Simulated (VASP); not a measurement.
# Fe (Im-3m) in VASP: notebook

Fe is run at these levels: LDA; tasks: single point.

Everything below comes from runs of VASP 6.6.1. Logs are shortened: lines on timing, memory, paths and dates and some standing lists are left out, and cuts for length are marked.

## 1. The cell of the first run

The structure is cubic, space group Im-3m (No. 229). The conventional cell has a = 2.700 Å, b = 2.700 Å, c = 2.700 Å, α = 90.00°, β = 90.00°, γ = 90.00°. Fe (site symmetry m-3m) has 14 Fe at 2.34 to 2.70 Å within 3.1 Å.

## 2. Single point, LDA

Contents of INCAR:

```
PREC = Accurate ; ENCUT = 600
EDIFF = 1E-6 ; ISMEAR = -1
SIGMA = 0.01 ; LREAL = F
LASPH = T ; NELM = 120
ALGO = Normal ; ISIF = 2
LWAVE = F ; LCHARG = T
GGA = CA ; LELF = T
LVHAR = T ; NBANDS = 10
GGA_COMPAT = F
```

Contents of KPOINTS:

```
regular mesh
0
Gamma
  16 16 16
```

Contents of POSCAR:

```
Fe
1.0
   -1.3498227879      1.3498227879      1.3498227879
    1.3498227879     -1.3498227879      1.3498227879
    1.3498227879      1.3498227879     -1.3498227879
Fe
1
Direct
    0.0000000000      0.0000000000      0.0000000000
```

Potentials or basis: VASP PAW LDA potentials, release 64 (Fe).

Run with:

```
$ cat potpaw_LDA.64/Fe/POTCAR > POTCAR
$ mpirun -np 1 vasp_std > vasp.out
```

OUTCAR:

```text
PREC = Accurate
   ENCUT = 600
   EDIFF = 1E-6
   ISMEAR = -1
   LREAL = F
   LASPH = T
   NELM = 120
   ISIF = 2
   GGA = CA

 ion  position               nearest neighbor table
   1  0.000  0.000  0.000-

  LATTYP: Found a body centered cubic cell.
 ALAT       =     2.6996455758

  Lattice vectors:

 A1 = (  -1.3498227879,   1.3498227879,   1.3498227879)
 A2 = (   1.3498227879,  -1.3498227879,   1.3498227879)
 A3 = (   1.3498227879,   1.3498227879,  -1.3498227879)

Analysis of symmetry for initial positions (statically):
=====================================================================
 Subroutine PRICEL returns:
 Original cell was already a primitive cell.

 Routine SETGRP: Setting up the symmetry group for a
 body centered cubic supercell.

 Subroutine GETGRP returns: Found 48 space group operations
 (whereof 48 operations were pure point group operations)
 out of a pool of 48 trial point group operations.

The static configuration has the point symmetry O_h .

Analysis of symmetry for dynamics (positions and initial velocities):
=====================================================================
 Subroutine PRICEL returns:
 Original cell was already a primitive cell.

 Routine SETGRP: Setting up the symmetry group for a
 body centered cubic supercell.

 Subroutine GETGRP returns: Found 48 space group operations
 (whereof 48 operations were pure point group operations)
 out of a pool of 48 trial point group operations.

The dynamic configuration has the point symmetry O_h .

 Subroutine INISYM returns: Found 48 space group operations
 (whereof 48 operations are pure point group operations),
 and found     1 'primitive' translations

----------------------------------------------------------------------------------------

                                     Primitive cell

  volume of cell :       9.8376

  direct lattice vectors                    reciprocal lattice vectors
    -1.349822788  1.349822788  1.349822788     0.000000000  0.370418995  0.370418995
     1.349822788 -1.349822788  1.349822788     0.370418995  0.000000000  0.370418995
     1.349822788  1.349822788 -1.349822788     0.370418995  0.370418995  0.000000000

  length of vectors
     2.337961650  2.337961650  2.337961650     0.523851566  0.523851566  0.523851566

  position of ions in fractional coordinates (direct lattice)
     0.000000000  0.000000000  0.000000000

  ion indices of the primitive-cell ions
   primitive index   ion index
                 1           1

----------------------------------------------------------------------------------------

 KPOINTS: regular mesh

Automatic generation of k-mesh.
 Grid dimensions read from file:
 generate k-points for:   16   16   16

 Generating k-lattice:

  Cartesian coordinates                     Fractional coordinates (reciprocal lattice)
     0.000000000  0.023151187  0.023151187     0.062500000  0.000000000  0.000000000
     0.023151187  0.000000000  0.023151187     0.000000000  0.062500000  0.000000000
     0.023151187  0.023151187  0.000000000     0.000000000  0.000000000  0.062500000

  Length of vectors
     0.032740723  0.032740723  0.032740723

  Shift w.r.t. Gamma in fractional coordinates (k-lattice)
     0.000000000  0.000000000  0.000000000

 Subroutine IBZKPT returns following result:
 ===========================================

 Found    145 irreducible k-points:

 Following reciprocal coordinates:
            Coordinates               Weight
  0.000000  0.000000  0.000000      1.000000
  0.062500  0.000000  0.000000     12.000000
  0.125000  0.000000  0.000000     12.000000
  0.187500  0.000000  0.000000     12.000000
  0.250000  0.000000  0.000000     12.000000
  0.312500  0.000000  0.000000     12.000000
[... 16 lines left out ...]
  0.187500  0.187500  0.000000     24.000000
  0.250000  0.187500  0.000000     48.000000
 [... further k-points ...]
   k-points           NKPTS =    145   k-points in BZ     NKDIM =    145   number of bands    NBANDS=     10
   number of dos      NEDOS =    301   number of ions     NIONS =      1
   total plane-waves  NPLWV =   8000
   dimension x,y,z NGX =    20 NGY =   20 NGZ =   20
   dimension x,y,z NGXF=    40 NGYF=   40 NGZF=   40
   ions per type =               1
   NGX,Y,Z   is equivalent  to a cutoff of  14.22, 14.22, 14.22 a.u.
   NGXF,Y,Z  is equivalent  to a cutoff of  28.44, 28.44, 28.44 a.u.
 SYSTEM =  unknown system
   PREC   = accura    normal or accurate (medium, high low for compatibility)
   ISTART =      0    job   : 0-new  1-cont  2-samecut
   ICHARG =      2    charge: 1-file 2-atom 10-const
   ISPIN  =      1    spin polarized calculation?
   LNONCOLLINEAR =      F non collinear calculations
   LSORBIT =      F    spin-orbit coupling
   LASPH  =      T    aspherical Exc in radial PAW
   ENCUT  =  600.0 eV  44.10 Ry    6.64 a.u.   4.67  4.67  4.67*2*pi/ulx,y,z
   NELM   =    120;   NELMIN=  2; NELMDL= -5     # of ELM steps
   EDIFF  = 0.1E-05   stopping-criterion for ELM
   LREAL  =      F    real-space projection
   EDIFFG = 0.1E-04   stopping-criterion for IOM
   NSW    =      0    number of steps for IOM
   IBRION =     -1    ionic relax: 0-MD 1-quasi-New 2-CG
   NFREE  =      0    steps in history (QN), initial steepest desc. (CG)
   ISIF   =      2    stress and relaxation
   ISYM   =      2    0-nonsym 1-usesym 2-fastsym
   POTIM  = 0.5000    time-step for ionic-motion
   TEBEG  =    0.0;   TEEND  =   0.0 temperature during run
   PSTRESS=    0.0 pullay stress
   NELECT =       8.0000    total number of electrons
   NUPDOWN=      -1.0000    fix difference up-down
   EMIN   =  10.00;   EMAX   =-10.00  energy-range for DOS
   EFERMI =   0.00;   METHOD = LEGACY
   ISMEAR =    -1;   SIGMA  =   0.01  broadening in eV -4-tet -1-fermi 0-gaus
   EFERMI_NEDOS =   21; number of points for ismear=-14 and -15
   IALGO  =     38    algorithm
   IMIX   =      4    mixing-type and parameters
     AMIX     =   0.40;   BMIX     =  1.00
     AMIX_MAG =   1.60;   BMIX_MAG =  1.00
  volume/ion in A,a.u.               =       9.84        66.39
  Fermi-wavevector in a.u.,A,eV,Ry     =   1.528064  2.887621 31.769306  2.334978
  Thomas-Fermi vector in A             =   2.635874
   LORBIT       =      0    0 simple, 1 ext, 2 COOP (PROOUT), +10 PAW based schemes
   GGA     = CA    functional components
   LHFCALC =     F    Hartree Fock is set to
   AEXX    =    0.0000 exact exchange contribution
   IVDW    =     0    specifies the selected vdW correction
   LEPSILON=     F    determine dielectric tensor
   LRPA    =     F    only Hartree local field effects (RPA)
 non-spin polarized calculation
  energy-cutoff  :      600.00
  volume of cell :        9.84
 maximum number of plane-waves:       370
   NGX =  9   NGY =  9   NGZ =  9

 number of electron       8.0000004 magnetization

 Free energy of the ion-electron system (eV)
  ---------------------------------------------------
  ext. energy  EPLUGINS =         0.00000000
  ---------------------------------------------------
  free energy    TOTEN  =        -8.97850774 eV

  energy without entropy =       -8.97736134  energy(sigma->0) =       -8.97793454

 E-fermi :   7.3405     XC(G=0): -14.2756

 val. band max:        7.3379983333   @ k =   0.1875   0.0625   0.0625
 cond. band min:       7.3406610133   @ k =  -0.0625   0.0625   0.0625
 fundamental gap:      0.0026626800
 Fermi energy:         7.3405463794

 k-point     1 :       0.0000    0.0000    0.0000
  band No.  band energies     occupation
      1      -1.8894      2.00000
      2       5.3666      2.00000
      3       5.3666      2.00000
      4       5.3666      2.00000
      5       7.2614      1.99927
      6       7.2614      1.99927
      7      33.6948      0.00000
      8      33.6948      0.00000
      9      33.6948      0.00000
     10      39.9499      0.00000

 k-point     2 :       0.0625    0.0000    0.0000
  band No.  band energies     occupation
      1      -1.7072      2.00000
      2       5.3069      2.00000
      3       5.3595      2.00000
      4       5.4778      2.00000
      5       7.1983      2.00000
      6       7.2662      1.99882
      7      32.7779      0.00000
      8      33.5068      0.00000
      9      33.6646      0.00000
     10      39.4357      0.00000

 k-point     3 :       0.1250    0.0000    0.0000
  band No.  band energies     occupation
      1      -1.1773      2.00000
      2       5.1395      2.00000
      3       5.3188      2.00000
      4       5.8014      2.00000
      5       7.0585      2.00000
      6       7.2822      1.99417
      7      30.6464      0.00000
      8      32.7904      0.00000
      9      33.5884      0.00000
     10      39.0284      0.00000

 k-point     4 :       0.1875    0.0000    0.0000
  band No.  band energies     occupation
      1      -0.3572      2.00000
      2       4.8955      2.00000
      3       5.2186      2.00000
      4       6.3066      2.00000
      5       6.9570      2.00000
      6       7.3130      1.88061
      7      27.9574      0.00000
      8      31.5444      0.00000
      9      33.4955      0.00000
     10      36.6382      0.00000

 k-point     5 :       0.2500    0.0000    0.0000
  band No.  band energies     occupation
      1       0.6191      2.00000
      2       4.6173      2.00000
      3       5.1418      2.00000
      4       6.9396      2.00000
      5       6.9688      2.00000
      6       7.3601      0.24702
      7      25.0501      0.00000
      8      30.1244      0.00000
      9      33.4086      0.00000
     10      34.5579      0.00000

 k-point     6 :       0.3125    0.0000    0.0000
  band No.  band energies     occupation
      1       1.4752      2.00000
      2       4.3485      2.00000
      3       5.3752      2.00000
      4       7.0704      2.00000
      5       7.4196      0.00074
      6       7.6209      0.00000
      7      22.1601      0.00000
      8      28.8245      0.00000
      9      32.7393      0.00000
     10      33.3391      0.00000

 k-point     7 :       0.3750    0.0000    0.0000
  band No.  band energies     occupation
      1       1.9115      2.00000
      2       4.1276      2.00000
      3       6.1802      2.00000
      4       7.2063      2.00000
      5       7.4802      0.00000
      6       8.2452      0.00000
      7      19.5096      0.00000
      8      27.8058      0.00000
      9      31.2968      0.00000
     10      33.2899      0.00000

 k-point     8 :       0.4375    0.0000    0.0000
  band No.  band energies     occupation
      1       2.0111      2.00000
      2       3.9832      2.00000
      3       7.1142      2.00000
      4       7.4630      0.00001
      5       7.5262      0.00000
      6       8.6914      0.00000
      7      17.4371      0.00000
      8      27.1603      0.00000
      9      30.3574      0.00000
     10      33.2608      0.00000

 k-point     9 :       0.5000    0.0000    0.0000
  band No.  band energies     occupation
      1       2.0155      2.00000
      2       3.9332      2.00000
      3       7.2562      1.99956
      4       7.5435      0.00000
      5       7.9089      0.00000
      6       8.8545      0.00000
      7      16.5816      0.00000
      8      26.9394      0.00000
      9      30.0295      0.00000
     10      33.2513      0.00000
[... 118 lines left out ...]
 k-point    19 :       0.2500    0.1250    0.0000
  band No.  band energies     occupation
      1       1.9037      2.00000
      2       4.3568      2.00000
      3       4.8721      2.00000
      4       6.9260      2.00000
      5       7.5564      0.00000
      6       8.2872      0.00000
      7      22.4070      0.00000
      8      26.2354      0.00000
      9      31.0021      0.00000
     10      34.8037      0.00000

 k-point    20 :       0.3125    0.1250    0.0000
  band No.  band energies     occupation
      1       2.3247      2.00000
      2       4.1590      2.00000
      3       5.3377      2.00000
      4       7.0820      2.00000
      5       7.6647      0.00000
      6       9.2080      0.00000
      7      19.7263      0.00000
      8      25.3689      0.00000
      9      29.8266      0.00000
     10      34.8134      0.00000

 k-point    21 :       0.3750    0.1250    0.0000
  band No.  band energies     occupation
      1       2.3974      2.00000
      2       4.0378      2.00000
      3       5.8988      2.00000
      4       7.1865      2.00000
      5       7.8321      0.00000
      6      10.1507      0.00000
      7      17.5510      0.00000
      8      24.8129      0.00000
      9      29.0750      0.00000
     10      34.8122      0.00000

 k-point    22 :       0.4375    0.1250    0.0000
  band No.  band energies     occupation
      1       2.3910      2.00000
      2       3.9965      2.00000
      3       6.1241      2.00000
      4       7.2080      2.00000
      5       7.9372      0.00000
      6      10.6564      0.00000
      7      16.6015      0.00000
      8      24.6194      0.00000
      9      28.8154      0.00000
     10      34.8109      0.00000

 k-point    23 :       0.1875    0.1875    0.0000
  band No.  band energies     occupation
      1       1.9390      2.00000
      2       4.4002      2.00000
      3       4.6428      2.00000
      4       6.8478      2.00000
      5       7.5647      0.00000
      6       8.3465      0.00000
      7      23.7312      0.00000
      8      24.8537      0.00000
      9      31.1016      0.00000
     10      35.1068      0.00000

 k-point    24 :       0.2500    0.1875    0.0000
  band No.  band energies     occupation
      1       2.5942      2.00000
      2       4.1806      2.00000
      3       4.7481      2.00000
      4       6.9643      2.00000
      5       7.6496      0.00000
      6       9.4143      0.00000
      7      21.3004      0.00000
      8      23.4781      0.00000
      9      29.9771      0.00000
     10      35.3753      0.00000

 [... further k-points ...]
[... 5 lines left out ...]
  --------------------------------------------------------------------------------------
  -------------------------------------------------------------------------------------
  Total       -0.0894894     -0.0894894     -0.0894894      0.0000000     -0.0000000      0.0000000
  in kB      -14.5744471    -14.5744471    -14.5744471      0.0000000     -0.0000000      0.0000000
  external PRESSURE =     -14.5744471 kB  Pullay stress =       0.0000000 kB

 VOLUME and BASIS-vectors are now :
 -----------------------------------------------------------------------------
  energy-cutoff  :      600.00
  volume of cell :        9.84
      direct lattice vectors                 reciprocal lattice vectors
    -1.349822788  1.349822788  1.349822788     0.000000000  0.370418995  0.370418995
     1.349822788 -1.349822788  1.349822788     0.370418995  0.000000000  0.370418995
     1.349822788  1.349822788 -1.349822788     0.370418995  0.370418995  0.000000000

 POSITION                                       TOTAL-FORCE (eV/Angst)
 -----------------------------------------------------------------------------------
      0.00000      0.00000      0.00000        -0.000000     -0.000000     -0.000000
 -----------------------------------------------------------------------------------
    total drift:                                0.000000     -0.000000      0.000000

  FREE ENERGIE OF THE ION-ELECTRON SYSTEM (eV)
  ---------------------------------------------------
  free  energy   TOTEN  =        -8.9785077393 eV

  energy  without entropy=       -8.9773613421  energy(sigma->0) =       -8.97793454
```

Wall time 6.8 s (1 thread of Intel Xeon 6975P-C (Granite Rapids), shared host); peak memory 0.13 GiB.

What came out:

| Property | Result |
| --- | --- |
| Free energy | -8.9785 eV |
| Pressure | -1.5 GPa |
| Band gap on the k mesh | zero (band 4 reaches 8.50 eV, above the bottom of band 5 at 6.21 eV) |

Levels at points of the mesh, in eV from the Fermi level:
```tsv
k point	band 1	band 2	band 3	band 4	band 5	band 6	band 7	band 8	band 9
(0.00, 0.00, 0.00)	-9.23	-1.97	-1.97	-1.97	-0.08	-0.08	26.35	26.35	26.35
(0.50, 0.00, 0.00)	-5.33	-3.41	-0.08	0.20	0.57	1.51	9.24	19.60	22.69
(0.50, 0.50, 0.50)	-5.15	-5.15	1.16	1.16	1.16	11.07	11.07	11.07	17.71
```

Caveat: the run has no spin polarisation.

(Continued in part 2 of 2.)
